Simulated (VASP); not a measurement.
# ScIn3As (R3m) in VASP: single point with PBE

Aim: the single point of ScIn3As with PBE.

Program: VASP 6.6.1. These are calculated values, not measurements. Logs are shortened: lines on timing, memory, paths and dates and some standing lists are left out, and cuts for length are marked.

### 1 The cell of the first run

Symmetry: R3m, No. 160, trigonal system. Conventional cell: a = 3.917 Å, b = 3.917 Å, c = 29.493 Å, α = 90.00°, β = 90.00°, γ = 120.00°. Sc (site symmetry 3m) has 3 As at 2.69 Å and 3 In at 3.17 Å within 3.5 Å. In (site symmetry 3m) has 3 As at 2.88 Å and 9 In at 3.22 to 3.92 Å and 3 Sc at 3.95 Å within 4.0 Å. In (site symmetry 3m) has 9 In at 3.07 to 3.92 Å and 3 Sc at 3.17 Å within 4.0 Å. In (site symmetry 3m) has 12 In at 3.07 to 3.92 Å within 4.0 Å. Within 3.5 Å of As (site symmetry 3m) lie 3 Sc at 2.69 Å and 3 In at 2.88 Å.

### 2 Single point, PBE, collinear spin

Contents of INCAR:

```
SYSTEM = ScIn3As
PREC = Accurate
ENCUT = 520
EDIFF = 1E-7
ISMEAR = 0
SIGMA = 0.1
LREAL = .FALSE.
LASPH = .TRUE.
NELM = 150
ALGO = Fast
ISIF = 2
LWAVE = .FALSE.
LCHARG = .FALSE.
ISPIN = 2
MAGMOM = 1 0 0 0 0
LORBIT = 11
LMAXMIX = 4
GGA = PE
NBANDS = 40
```

Contents of KPOINTS:

```
regular mesh
0
G
  6 6 6
  0 0 0
```

Contents of POSCAR:

```
ScIn3As
1.0
    1.9586579945      1.1308317203      9.8309364013
   -1.9586579945      1.1308317203      9.8309364013
    0.0000000000     -2.2616634407      9.8309364013
Sc In As
1 3 1
Direct
    0.0065284485      0.0065284485      0.0065284485
    0.7830660910      0.7830660910      0.7830660910
    0.5980023685      0.5980023685      0.5980023685
    0.1942948611      0.1942948611      0.1942948611
    0.3891082309      0.3891082309      0.3891082309
```

Potentials or basis: VASP PAW PBE potentials, release 64 (Sc_sv, In_d, As).

The run is started by

```bash
$ cat potpaw_PBE.64/Sc_sv/POTCAR potpaw_PBE.64/In_d/POTCAR potpaw_PBE.64/As/POTCAR > POTCAR
$ mpirun -np 1 vasp_std > vasp.out
```

OUTCAR:

```text
SYSTEM = ScIn3As
   PREC = Accurate
   ENCUT = 520
   EDIFF = 1E-7
   ISMEAR = 0
   LREAL = .FALSE.
   LASPH = .TRUE.
   NELM = 150
   ISIF = 2
   ISPIN = 2
   LORBIT = 11
   GGA = PE

 ion  position               nearest neighbor table
   1  0.007  0.007  0.007-   5 2.69   5 2.69   5 2.69   3 3.17   3 3.17   3 3.17
   2  0.783  0.783  0.783-   5 2.88   5 2.88   5 2.88   4 3.22   4 3.22   4 3.22
   3  0.598  0.598  0.598-   4 3.07   4 3.07   4 3.07   1 3.17   1 3.17   1 3.17
   4  0.194  0.194  0.194-   3 3.07   3 3.07   3 3.07   2 3.22   2 3.22   2 3.22
   5  0.389  0.389  0.389-   1 2.69   1 2.69   1 2.69   2 2.88   2 2.88   2 2.88

  LATTYP: Found a trigonal (rhomboedric) cell.
 ALAT       =    10.0877367157
 COS(alpha) =     0.9246020155

  Lattice vectors:

 A1 = (   1.9586579945,   1.1308317203,   9.8309364013)
 A2 = (  -1.9586579945,   1.1308317203,   9.8309364013)
 A3 = (   0.0000000000,  -2.2616634407,   9.8309364013)

Analysis of symmetry for initial positions (statically):
=====================================================================
 Subroutine PRICEL returns:
 Original cell was already a primitive cell.

 Routine SETGRP: Setting up the symmetry group for a
 trigonal (rhombohedral) supercell.

 Subroutine GETGRP returns: Found  6 space group operations
 (whereof  6 operations were pure point group operations)
 out of a pool of 12 trial point group operations.

The static configuration has the point symmetry C_3v.

Analysis of symmetry for dynamics (positions and initial velocities):
=====================================================================
 Subroutine PRICEL returns:
 Original cell was already a primitive cell.

 Routine SETGRP: Setting up the symmetry group for a
 trigonal (rhombohedral) supercell.

 Subroutine GETGRP returns: Found  6 space group operations
 (whereof  6 operations were pure point group operations)
 out of a pool of 12 trial point group operations.

The dynamic configuration has the point symmetry C_3v.

Analysis of structural, dynamic, and magnetic symmetry:
=====================================================================
 Subroutine PRICEL returns:
 Original cell was already a primitive cell.

 Routine SETGRP: Setting up the symmetry group for a
 trigonal (rhombohedral) supercell.

 Subroutine GETGRP returns: Found  6 space group operations
 (whereof  6 operations were pure point group operations)
 out of a pool of 12 trial point group operations.

The overall configuration has the point symmetry C_3v.

 Subroutine INISYM returns: Found  6 space group operations
 (whereof  6 operations are pure point group operations),
 and found     1 'primitive' translations

----------------------------------------------------------------------------------------

                                     Primitive cell

  volume of cell :     130.6480

  direct lattice vectors                    reciprocal lattice vectors
     1.958657994  1.130831720  9.830936401     0.255276828  0.147384145  0.033906570
    -1.958657994  1.130831720  9.830936401    -0.255276828  0.147384145  0.033906570
     0.000000000 -2.261663441  9.830936401     0.000000000 -0.294768291  0.033906570

  length of vectors
    10.087736716 10.087736716 10.087736716     0.296711983  0.296711983  0.296711983

  position of ions in fractional coordinates (direct lattice)
     0.006528448  0.006528448  0.006528448
     0.783066091  0.783066091  0.783066091
     0.598002368  0.598002368  0.598002368
     0.194294861  0.194294861  0.194294861
     0.389108231  0.389108231  0.389108231

  ion indices of the primitive-cell ions
   primitive index   ion index
                 1           1
                 2           2
                 3           3
                 4           4
                 5           5

----------------------------------------------------------------------------------------

 KPOINTS: regular mesh

Automatic generation of k-mesh.
 Grid dimensions read from file:
 generate k-points for:    6    6    6

 Generating k-lattice:

  Cartesian coordinates                     Fractional coordinates (reciprocal lattice)
     0.042546138  0.024564024  0.005651095     0.166666667 -0.000000000  0.000000000
    -0.042546138  0.024564024  0.005651095    -0.000000000  0.166666667  0.000000000
     0.000000000 -0.049128048  0.005651095     0.000000000  0.000000000  0.166666667

  Length of vectors
     0.049451997  0.049451997  0.049451997

  Shift w.r.t. Gamma in fractional coordinates (k-lattice)
     0.000000000  0.000000000  0.000000000

 Subroutine IBZKPT returns following result:
 ===========================================

 Found     32 irreducible k-points:

 Following reciprocal coordinates:
            Coordinates               Weight
  0.000000  0.000000  0.000000      1.000000
  0.166667 -0.000000  0.000000      6.000000
  0.333333 -0.000000  0.000000      6.000000
  0.500000 -0.000000  0.000000      3.000000
  0.166667  0.166667  0.000000      6.000000
  0.333333  0.166667  0.000000     12.000000
[... 16 lines left out ...]
  0.500000  0.500000  0.166667      6.000000
 -0.333333  0.500000  0.166667     12.000000
 [... further k-points ...]
   k-points           NKPTS =     32   k-points in BZ     NKDIM =     32   number of bands    NBANDS=     40
   number of dos      NEDOS =    301   number of ions     NIONS =      5
   total plane-waves  NPLWV = 512000
   dimension x,y,z NGX =    80 NGY =   80 NGZ =   80
   dimension x,y,z NGXF=   160 NGYF=  160 NGZF=  160
   ions per type =               1   3   1
   NGX,Y,Z   is equivalent  to a cutoff of  13.18, 13.18, 13.18 a.u.
   NGXF,Y,Z  is equivalent  to a cutoff of  26.37, 26.37, 26.37 a.u.
 SYSTEM =  ScIn3As
   PREC   = accura    normal or accurate (medium, high low for compatibility)
   ISTART =      0    job   : 0-new  1-cont  2-samecut
   ICHARG =      2    charge: 1-file 2-atom 10-const
   ISPIN  =      2    spin polarized calculation?
   LNONCOLLINEAR =      F non collinear calculations
   LSORBIT =      F    spin-orbit coupling
   LASPH  =      T    aspherical Exc in radial PAW
   ENCUT  =  520.0 eV  38.22 Ry    6.18 a.u.  18.76 18.76 18.76*2*pi/ulx,y,z
   NELM   =    150;   NELMIN=  2; NELMDL= -5     # of ELM steps
   EDIFF  = 0.1E-06   stopping-criterion for ELM
   LREAL  =      F    real-space projection
   EDIFFG = 0.1E-05   stopping-criterion for IOM
   NSW    =      0    number of steps for IOM
   IBRION =     -1    ionic relax: 0-MD 1-quasi-New 2-CG
   NFREE  =      0    steps in history (QN), initial steepest desc. (CG)
   ISIF   =      2    stress and relaxation
   ISYM   =      2    0-nonsym 1-usesym 2-fastsym
   POTIM  = 0.5000    time-step for ionic-motion
   TEBEG  =    0.0;   TEEND  =   0.0 temperature during run
   PSTRESS=    0.0 pullay stress
   NELECT =      55.0000    total number of electrons
   NUPDOWN=      -1.0000    fix difference up-down
   EMIN   =  10.00;   EMAX   =-10.00  energy-range for DOS
   EFERMI =   0.00;   METHOD = LEGACY
   ISMEAR =     0;   SIGMA  =   0.10  broadening in eV -4-tet -1-fermi 0-gaus
   EFERMI_NEDOS =   21; number of points for ismear=-14 and -15
   IALGO  =     68    algorithm
   IMIX   =      4    mixing-type and parameters
     AMIX     =   0.40;   BMIX     =  1.00
     AMIX_MAG =   1.60;   BMIX_MAG =  1.00
  volume/ion in A,a.u.               =      26.13       176.33
  Fermi-wavevector in a.u.,A,eV,Ry     =   1.226954  2.318606 20.482418  1.505415
  Thomas-Fermi vector in A             =   2.361935
   LORBIT       =     11    0 simple, 1 ext, 2 COOP (PROOUT), +10 PAW based schemes
   GGA     = PE    functional components
   LHFCALC =     F    Hartree Fock is set to
   AEXX    =    0.0000 exact exchange contribution
   IVDW    =     0    specifies the selected vdW correction
   LEPSILON=     F    determine dielectric tensor
   LRPA    =     F    only Hartree local field effects (RPA)
 spin polarized calculation
 RMM-DIIS sequential band-by-band and
 Gauss-broadening in eV      SIGMA  =   0.10
  energy-cutoff  :      520.00
  volume of cell :      130.65
 maximum number of plane-waves:      3570
 NGX is ok and might be reduce to    80

 number of electron      54.9999999 magnetization      -0.0010187

 number of electron      54.9999999 magnetization       0.0003071

 Free energy of the ion-electron system (eV)
  ---------------------------------------------------
  ext. energy  EPLUGINS =         0.00000000
  ---------------------------------------------------
  free energy    TOTEN  =       -19.96140987 eV

  energy without entropy =      -19.94132385  energy(sigma->0) =      -19.95136686

 E-fermi :   5.8379     XC(G=0):  -9.8399

 val. band max:        5.8356333567   @ k =   0.3333   0.1667   0.0000
 cond. band min:       5.8666436364   @ k =   0.5000   0.3333  -0.0000
 fundamental gap:      0.0310102797
 Fermi energy:         5.8379193130

 spin component 1

 k-point     1 :       0.0000    0.0000    0.0000
  band No.  band energies     occupation
      1     -44.2081      1.00000
      2     -22.8818      1.00000
      3     -22.8012      1.00000
      4     -22.8012      1.00000
      5      -8.8837      1.00000
      6      -8.8837      1.00000
[... 31 lines left out ...]
     38      12.1586      0.00000
     39      12.1586      0.00000

 k-point     2 :       0.1667   -0.0000    0.0000
  band No.  band energies     occupation
      1     -44.2071      1.00000
      2     -22.8794      1.00000
      3     -22.8151      1.00000
      4     -22.8045      1.00000
      5      -8.8839      1.00000
      6      -8.8769      1.00000
[... 913 lines left out ...]
     38      11.1582      0.00000
     39      11.5347      0.00000

 k-point    24 :      -0.3333    0.5000    0.1667
  band No.  band energies     occupation
      1     -44.2042      1.00000
      2     -22.8718      1.00000
      3     -22.8499      1.00000
      4     -22.8213      1.00000
      5      -8.9038      1.00000
      6      -8.8467      1.00000
[... 31 lines left out ...]
     38      11.0200      0.00000
     39      11.7757      0.00000

 [... further k-points ...]

 spin component 2

 k-point     1 :       0.0000    0.0000    0.0000
  band No.  band energies     occupation
      1     -44.2080      1.00000
      2     -22.8817      1.00000
      3     -22.8012      1.00000
      4     -22.8012      1.00000
      5      -8.8837      1.00000
      6      -8.8837      1.00000
[... 31 lines left out ...]
     38      12.1587      0.00000
     39      12.1587      0.00000

 k-point     2 :       0.1667   -0.0000    0.0000
  band No.  band energies     occupation
      1     -44.2071      1.00000
      2     -22.8793      1.00000
      3     -22.8151      1.00000
      4     -22.8044      1.00000
      5      -8.8839      1.00000
      6      -8.8769      1.00000
[... 913 lines left out ...]
     38      11.1583      0.00000
     39      11.5349      0.00000

 k-point    24 :      -0.3333    0.5000    0.1667
  band No.  band energies     occupation
      1     -44.2041      1.00000
      2     -22.8717      1.00000
      3     -22.8499      1.00000
      4     -22.8212      1.00000
      5      -8.9038      1.00000
      6      -8.8466      1.00000
[... 31 lines left out ...]
     38      11.0200      0.00000
     39      11.7763      0.00000

 [... further k-points ...]

 [bands above 39 left out]

------------------------ aborting loop because EDIFF is reached ----------------------------------------

  FORCE on cell =-STRESS in cart. coord.  units (eV):
  Direction    XX          YY          ZZ          XY          YZ          ZX
  --------------------------------------------------------------------------------------
  -------------------------------------------------------------------------------------
  Total        0.1774058      0.1774058     -0.0492837      0.0000000      0.0000000      0.0000000
  in kB        2.1755833      2.1755833     -0.6043817      0.0000000      0.0000000      0.0000000
  external PRESSURE =       1.2489283 kB  Pullay stress =       0.0000000 kB

 VOLUME and BASIS-vectors are now :
 -----------------------------------------------------------------------------
  energy-cutoff  :      520.00
  volume of cell :      130.65
      direct lattice vectors                 reciprocal lattice vectors
     1.958657994  1.130831720  9.830936401     0.255276828  0.147384145  0.033906570
    -1.958657994  1.130831720  9.830936401    -0.255276828  0.147384145  0.033906570
     0.000000000 -2.261663441  9.830936401     0.000000000 -0.294768291  0.033906570

 POSITION                                       TOTAL-FORCE (eV/Angst)
 -----------------------------------------------------------------------------------
      0.00000     -0.00000      0.19254         0.000000     -0.000000      0.120559
      0.00000     -0.00000     23.09482         0.000000      0.000000     -0.083146
      0.00000     -0.00000     17.63677         0.000000      0.000000     -0.059569
      0.00000     -0.00000      5.73030         0.000000      0.000000     -0.004710
      0.00000     -0.00000     11.47589         0.000000     -0.000000      0.026866
 -----------------------------------------------------------------------------------
    total drift:                                0.000000     -0.000000      0.000100

  FREE ENERGIE OF THE ION-ELECTRON SYSTEM (eV)
  ---------------------------------------------------
  free  energy   TOTEN  =       -19.9614098695 eV

  energy  without entropy=      -19.9413238529  energy(sigma->0) =      -19.95136686

 total charge

# of ion       s       p       d       tot
------------------------------------------
    1        2.191   6.110   1.040   9.342
    2        0.982   0.469   9.865  11.316
    3        0.965   0.604   9.827  11.395
    4        1.001   0.493   9.843  11.337
    5        1.224   1.594   0.021   2.840
--------------------------------------------------
tot          6.363   9.269  30.598  46.230

 magnetization (x)

# of ion       s       p       d       tot
------------------------------------------
    1        0.000   0.000   0.000   0.000
    2        0.000   0.000   0.000   0.000
    3        0.000   0.000   0.000   0.000
    4        0.000   0.000   0.000   0.000
    5       -0.000  -0.000   0.000  -0.000
--------------------------------------------------
tot          0.000   0.000   0.000   0.000
```

It took 59 min on 1 thread of Intel Xeon Platinum 8488C (Sapphire Rapids), shared host; peak memory 1.5 GiB.

What came out:

- Free energy: -19.9614 eV
- Pressure: 0.1 GPa
- Largest force: 0.121 eV/Å
- Net moment: 0.00 μB per cell
- Valence electrons inside the program's atomic spheres: Sc 9.34; In 11.32, 11.39, 11.34; As 2.84

Forces in eV/Å, atoms in the order of the input:
```
Sc   0.000  0.000  0.121
In   0.000  0.000 -0.083
In   0.000  0.000 -0.060
In   0.000  0.000 -0.005
As   0.000  0.000  0.027
```

Caveat: spin-orbit coupling is left out, which moves the levels of the heavy elements.
